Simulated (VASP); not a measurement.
# Nb2NF in VASP: single point with PBE+D3(BJ)

Aim: the single point of Nb2NF with PBE+D3(BJ).

Everything below comes from runs of VASP 6.6.1. Logs are shortened: lines on timing, memory, paths and dates and some standing lists are left out, and cuts for length are marked.

## (1) The cell of the first run

The cell holds a slab with vacuum, 4 atoms: a = 3.115 Å, b = 3.115 Å, c = 17.764 Å, α = 90.00°, β = 90.00°, γ = 120.00°.

## (2) Single point, PBE+D3(BJ), collinear spin

INCAR reads:

```
SYSTEM = Nb2NF
ALGO = Normal
DIPOL = 0.5 0.5 0.328
EDIFF = 1E-6
ENCUT = 520
GGA = PE
GGA_COMPAT = .False.
IDIPOL = 3
ISIF = 2
ISMEAR = 0
ISPIN = 2
IVDW = 12
LASPH = .True.
LCHARG = .False.
LDIPOL = .True.
LMAXMIX = 4
LORBIT = 11
LREAL = .False.
LWAVE = .False.
MAGMOM = 0 0 0 1
NBANDS = 31
NELM = 200
NELMDL = -8
PREC = Accurate
SIGMA = 0.1
```

KPOINTS reads:

```
k-points
0
Gamma
  9 9 1
  0 0 0
```

POSCAR reads:

```
Nb2NF
1.0
    3.1149508373      0.0000000000      0.0000000000
   -1.5574754186      2.6976265566      0.0000000000
    0.0000000000      0.0000000000     17.7644700856
Nb N F
2 1 1
Direct
    0.3333333333      0.6666666667      0.3526404140
    0.6666666667      0.3333333333      0.2251685517
    0.0000000000      0.0000000000      0.2889044828
    0.3333333333      1.0000000000      0.4472285345
```

Potentials or basis: VASP PAW PBE potentials, release 64 (Nb_sv, N, F).

Started as:

```console
$ cat potpaw_PBE.64/Nb_sv/POTCAR potpaw_PBE.64/N/POTCAR potpaw_PBE.64/F/POTCAR > POTCAR
$ mpirun -np 1 vasp_std > vasp.out
```

OUTCAR:

```text
SYSTEM = Nb2NF
   EDIFF = 1E-6
   ENCUT = 520
   GGA = PE
   ISIF = 2
   ISMEAR = 0
   ISPIN = 2
   IVDW = 12
   LASPH = .True.
   LORBIT = 11
   LREAL = .False.
   NELM = 200
   NELMDL = -8
   PREC = Accurate
 IVDW          = 12

 ion  position               nearest neighbor table
   1  0.333  0.667  0.353-   4 1.98   3 2.13   3 2.13   3 2.13   2 2.89   2 2.89   2 2.89
   2  0.667  0.333  0.225-   3 2.13   3 2.13   3 2.13   1 2.89   1 2.89   1 2.89
   3  0.000  0.000  0.289-   2 2.13   2 2.13   2 2.13   1 2.13   1 2.13   1 2.13
   4  0.333  0.000  0.447-   1 1.98

  LATTYP: Found a hexagonal cell.
 ALAT       =     3.1149508373
 C/A-ratio  =     5.7029696498

  Lattice vectors:

 A1 = (   3.1149508373,   0.0000000000,   0.0000000000)
 A2 = (  -1.5574754186,   2.6976265566,   0.0000000000)
 A3 = (   0.0000000000,   0.0000000000,  17.7644700856)

Analysis of symmetry for initial positions (statically):
=====================================================================
 Subroutine PRICEL returns:
 Original cell was already a primitive cell.

 Routine SETGRP: Setting up the symmetry group for a
 hexagonal supercell.

 Subroutine GETGRP returns: Found  1 space group operations
 (whereof  1 operations were pure point group operations)
 out of a pool of 24 trial point group operations.

The static configuration has the point symmetry C_1 .

Analysis of symmetry for dynamics (positions and initial velocities):
=====================================================================
 Subroutine PRICEL returns:
 Original cell was already a primitive cell.

 Routine SETGRP: Setting up the symmetry group for a
 hexagonal supercell.

 Subroutine GETGRP returns: Found  1 space group operations
 (whereof  1 operations were pure point group operations)
 out of a pool of 24 trial point group operations.

The dynamic configuration has the point symmetry C_1 .

Analysis of structural, dynamic, and magnetic symmetry:
=====================================================================
 Subroutine PRICEL returns:
 Original cell was already a primitive cell.

 Routine SETGRP: Setting up the symmetry group for a
 hexagonal supercell.

 Subroutine GETGRP returns: Found  1 space group operations
 (whereof  1 operations were pure point group operations)
 out of a pool of 24 trial point group operations.

The overall configuration has the point symmetry C_1 .

 Subroutine INISYM returns: Found  1 space group operations
 (whereof  1 operations are pure point group operations),
 and found     1 'primitive' translations

----------------------------------------------------------------------------------------

                                     Primitive cell

  volume of cell :     149.2744

  direct lattice vectors                    reciprocal lattice vectors
     3.114950837  0.000000000  0.000000000     0.321032354  0.185348116  0.000000000
    -1.557475419  2.697626557  0.000000000     0.000000000  0.370696232  0.000000000
     0.000000000  0.000000000 17.764470086     0.000000000  0.000000000  0.056292138

  length of vectors
     3.114950837  3.114950837 17.764470086     0.370696232  0.370696232  0.056292138

  position of ions in fractional coordinates (direct lattice)
     0.333333333  0.666666667  0.352640414
     0.666666667  0.333333333  0.225168552
     0.000000000  0.000000000  0.288904483
     0.333333333  0.000000000  0.447228534

  ion indices of the primitive-cell ions
   primitive index   ion index
                 1           1
                 2           2
                 3           3
                 4           4

----------------------------------------------------------------------------------------

 KPOINTS: k-points

Automatic generation of k-mesh.
 Grid dimensions read from file:
 generate k-points for:    9    9    1

 Generating k-lattice:

  Cartesian coordinates                     Fractional coordinates (reciprocal lattice)
[... 20 lines left out ...]
 -0.111111  0.111111  0.000000      2.000000
  0.222222 -0.000000  0.000000      2.000000
  0.000000  0.222222  0.000000      2.000000
[... 16 lines left out ...]
  0.333333  0.111111  0.000000      2.000000
 -0.111111  0.444444  0.000000      2.000000
 [... further k-points ...]
   k-points           NKPTS =     41   k-points in BZ     NKDIM =     41   number of bands    NBANDS=     31
   number of dos      NEDOS =    301   number of ions     NIONS =      4
   total plane-waves  NPLWV =  80640
   dimension x,y,z NGX =    24 NGY =   24 NGZ =  140
   dimension x,y,z NGXF=    48 NGYF=   48 NGZF=  280
   ions per type =               2   1   1
   NGX,Y,Z   is equivalent  to a cutoff of  12.81, 12.81, 13.10 a.u.
   NGXF,Y,Z  is equivalent  to a cutoff of  25.62, 25.62, 26.20 a.u.
 SYSTEM =  Nb2NF
   PREC   = accura    normal or accurate (medium, high low for compatibility)
   ISTART =      0    job   : 0-new  1-cont  2-samecut
   ICHARG =      2    charge: 1-file 2-atom 10-const
   ISPIN  =      2    spin polarized calculation?
   LNONCOLLINEAR =      F non collinear calculations
   LSORBIT =      F    spin-orbit coupling
   LASPH  =      T    aspherical Exc in radial PAW
   ENCUT  =  520.0 eV  38.22 Ry    6.18 a.u.   5.79  5.79 33.03*2*pi/ulx,y,z
   NELM   =    200;   NELMIN=  2; NELMDL= -8     # of ELM steps
   EDIFF  = 0.1E-05   stopping-criterion for ELM
   LREAL  =      F    real-space projection
   EDIFFG = 0.1E-04   stopping-criterion for IOM
   NSW    =      0    number of steps for IOM
   IBRION =     -1    ionic relax: 0-MD 1-quasi-New 2-CG
   NFREE  =      0    steps in history (QN), initial steepest desc. (CG)
   ISIF   =      2    stress and relaxation
   ISYM   =      2    0-nonsym 1-usesym 2-fastsym
   POTIM  = 0.5000    time-step for ionic-motion
   TEBEG  =    0.0;   TEEND  =   0.0 temperature during run
   PSTRESS=    0.0 pullay stress
   NELECT =      38.0000    total number of electrons
   NUPDOWN=      -1.0000    fix difference up-down
   EMIN   =  10.00;   EMAX   =-10.00  energy-range for DOS
   EFERMI =   0.00;   METHOD = LEGACY
   ISMEAR =     0;   SIGMA  =   0.10  broadening in eV -4-tet -1-fermi 0-gaus
   EFERMI_NEDOS =   21; number of points for ismear=-14 and -15
   IALGO  =     38    algorithm
   IMIX   =      4    mixing-type and parameters
     AMIX     =   0.40;   BMIX     =  1.00
     AMIX_MAG =   1.60;   BMIX_MAG =  1.00
  volume/ion in A,a.u.               =      37.32       251.84
  Fermi-wavevector in a.u.,A,eV,Ry     =   1.037547  1.960679 14.646711  1.076503
  Thomas-Fermi vector in A             =   2.171989
   LORBIT       =     11    0 simple, 1 ext, 2 COOP (PROOUT), +10 PAW based schemes
   GGA     = PE    functional components
   LHFCALC =     F    Hartree Fock is set to
   AEXX    =    0.0000 exact exchange contribution
   IVDW    =    12    specifies the selected vdW correction
   LEPSILON=     F    determine dielectric tensor
   LRPA    =     F    only Hartree local field effects (RPA)
 spin polarized calculation
 Gauss-broadening in eV      SIGMA  =   0.10
  energy-cutoff  :      520.00
  volume of cell :      149.27
 maximum number of plane-waves:      4030
   NGX = 11   NGY = 11   NGZ = 67

 dipolmoment           0.000000      0.000000     -0.012181 electrons x Angstroem

 number of electron      37.9999992 magnetization      -0.0000186

 number of electron      37.9999992 magnetization       0.0000116

 dipolmoment           0.000000      0.000000      0.074633 electrons x Angstroem

 Free energy of the ion-electron system (eV)
  ---------------------------------------------------
  ext. energy  EPLUGINS =         0.00000000
  ---------------------------------------------------
  free energy    TOTEN  =       -34.35638790 eV

  energy without entropy =      -34.35000332  energy(sigma->0) =      -34.35319561

 E-fermi :  -0.1048     XC(G=0):  -4.9164

 val. band max:       -0.1699530454   @ k =   0.0000   0.2222   0.0000
 cond. band min:      -0.0786946365   @ k =  -0.3333   0.3333   0.0000
 fundamental gap:      0.0912584089
 Fermi energy:        -0.1048407804

 spin component 1

 k-point     1 :       0.0000    0.0000    0.0000
  band No.  band energies     occupation
      1     -56.1622      1.00000
      2     -55.5511      1.00000
      3     -32.8021      1.00000
      4     -32.0015      1.00000
      5     -31.8570      1.00000
      6     -31.6435      1.00000
[... 805 lines left out ...]
     30       8.7745      0.00000
     31       9.1798      0.00000

 [... further k-points ...]

 spin component 2

 k-point     1 :       0.0000    0.0000    0.0000
  band No.  band energies     occupation
      1     -56.1622      1.00000
      2     -55.5511      1.00000
      3     -32.8021      1.00000
      4     -32.0015      1.00000
      5     -31.8570      1.00000
      6     -31.6435      1.00000
[... 805 lines left out ...]
     30       8.7800      0.00000
     31       9.1854      0.00000

 [... further k-points ...]

------------------------ aborting loop because EDIFF is reached ----------------------------------------

 vacuum level on the upper side and lower side of the slab       (xc-potential included)         0.777        -0.784

 Edisp (eV)   -1.08339

 E8    (eV) :    -0.5010

  FORCE on cell =-STRESS in cart. coord.  units (eV):
  Direction    XX          YY          ZZ          XY          YZ          ZX
  --------------------------------------------------------------------------------------
  -------------------------------------------------------------------------------------
  Total       0.95002     0.34442     0.78783     0.08227     1.37184    -1.19917
  in kB      10.19669     3.69675     8.45585     0.88304    14.72407   -12.87084
  external pressure =        7.45 kB  Pullay stress =        0.00 kB

 VOLUME and BASIS-vectors are now :
 -----------------------------------------------------------------------------
  energy-cutoff  :      520.00
  volume of cell :      149.27
      direct lattice vectors                 reciprocal lattice vectors
     3.114950837  0.000000000  0.000000000     0.321032354  0.185348116  0.000000000
    -1.557475419  2.697626557  0.000000000     0.000000000  0.370696232  0.000000000
     0.000000000  0.000000000 17.764470086     0.000000000  0.000000000  0.056292138

 POSITION                                       TOTAL-FORCE (eV/Angst)
 -----------------------------------------------------------------------------------
     -0.00000      1.79842      6.26447        -0.011889     -0.029187      0.275316
      1.55748      0.89921      4.00000         0.323100     -0.170293     -0.439254
      0.00000      0.00000      5.13224        -0.019567     -0.231757      0.138879
      1.03832      0.00000      7.94478        -0.291644      0.431237      0.025058
 -----------------------------------------------------------------------------------
    total drift:                                0.000004     -0.000000     -0.000571

  FREE ENERGIE OF THE ION-ELECTRON SYSTEM (eV)
  ---------------------------------------------------
  free  energy   TOTEN  =       -35.4397729404 eV

  energy  without entropy=      -35.4333883600  energy(sigma->0) =      -35.43658065

 vacuum level on the upper side and lower side of the slab         6.175         4.567

 total charge

# of ion       s       p       d       tot
------------------------------------------
    1        2.152   6.043   2.514  10.709
    2        2.166   6.036   2.458  10.659
    3        1.259   2.501   0.000   3.760
    4        1.746   4.309   0.000   6.055
--------------------------------------------------
tot          7.323  18.889   4.971  31.183

 magnetization (x)

# of ion       s       p       d       tot
------------------------------------------
    1        0.000   0.000   0.000   0.000
    2        0.000   0.000  -0.000  -0.000
    3       -0.000  -0.000   0.000  -0.000
    4       -0.000  -0.000   0.000  -0.000
--------------------------------------------------
tot          0.000  -0.000  -0.000  -0.000
```

Run time: 16 min. Hardware: 1 thread of Intel Xeon 8259CL, shared host; peak memory 0.52 GiB.

Results:

```yaml
Free_energy: -35.4398 eV
Largest_force: 0.571 eV/Å
Band_gap_on_the_k_mesh: zero (filled and empty bands overlap)
Net_moment: 0.00 μB per cell
Valence_electrons_inside_the_program's_atomic_spheres: Nb 10.71, 10.66; N 3.76; F 6.05
Dispersion_energy_per_atom: -0.271 eV
```

Forces in eV/Å, atoms in the order of the input:
```
Nb  -0.012 -0.029  0.275
Nb   0.323 -0.170 -0.439
N   -0.020 -0.232  0.139
F   -0.292  0.431  0.025
```

Levels at points of the mesh, in eV from the Fermi level:
Spin up:
| k point | band 16 | band 17 | band 18 | band 19 | band 20 | band 21 | band 22 | band 23 |
| --- | --- | --- | --- | --- | --- | --- | --- | --- |
| (0.00, 0.00, 0.00) | -4.75 | -1.40 | -1.12 | -0.98 | -0.60 | 0.68 | 0.81 | 1.36 |
Spin down:
| k point | band 16 | band 17 | band 18 | band 19 | band 20 | band 21 | band 22 | band 23 |
| --- | --- | --- | --- | --- | --- | --- | --- | --- |
| (0.00, 0.00, 0.00) | -4.75 | -1.40 | -1.12 | -0.98 | -0.60 | 0.68 | 0.81 | 1.36 |
